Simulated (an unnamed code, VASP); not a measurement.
# MnS: VASP beside the unnamed code

```xyz
2
Lattice="0.0000 2.8000 2.8000 2.8000 0.0000 2.8000 2.8000 2.8000 0.0000" Properties=species:S:1:pos:R:3 pbc="T T T"
Mn    0.0000    0.0000    0.0000
S     4.2000    4.2000    4.2000
```

Alike in both runs: task single point; functional PBE-based screened hybrid with a share of 0.2 of exact exchange and HFSCREEN = 0.20787; k mesh 6 × 6 × 6; occupations gaussian, width 0.05 eV; collinear spin.

|  | VASP | unnamed code |
| --- | --- | --- |
| version | VASP 6.6.1 | unnamed code |
| potentials or method | VASP PAW PBE potentials, release 64 (Mn_pv, S) | scalar-relativistic, plane waves, PAW |
| plane-wave cutoff (eV) | 520 | 420 |
| valence electrons in the cell | 19 | 21 |

The unnamed code gave:

* gap on the k mesh at the Fermi level (eV): 1.37
* least direct gap on the mesh (eV): 1.81
* pressure (GPa): 2.8
* net moment per atom (μB): 2.50
* size of the moment on the site where the two differ most (μB): 4.34

**Question.** What did VASP give for the same quantities?

**Answer.** gap on the k mesh at the Fermi level (eV): 1.38; least direct gap on the mesh (eV): 1.83; pressure (GPa): 2.9; net moment per atom (μB): 2.50; size of the moment on the site where the two differ most (μB): 4.50.

VASP's potentials were made for PBE, not for PBE-based screened hybrid. Site moments also hang on the region over which each program counts them. With one functional, cell and mesh, what is left measures potentials, basis and numerics. VASP's potentials hold 19 valence electrons a cell and the unnamed code's 21, so a difference there can come from the potentials and not from the codes. The unnamed code's warnings: stability check not made, stress exchange threshold loose, stress scf threshold loose.

Run times:

|  | VASP | unnamed code |
| --- | --- | --- |
| wall time | not given | 22 s |
| run on | 2 cores (one MPI rank each) | 4 threads |
| processor | AMD EPYC 7R13 (Zen 3) | Arm Neoverse V1 |
| launch command | `mpirun -np 2 vasp_std > vasp.out` | `dft run input.yaml --threads 4 --pin off --max-ram 8192MiB --backend cpu --events-out ev --progress --plain --runs-dir out` |

Each run was timed once on a shared host, so it is rough. A time includes anything else that the run computed. The unnamed code was a development build. These times show the scale of the cost.
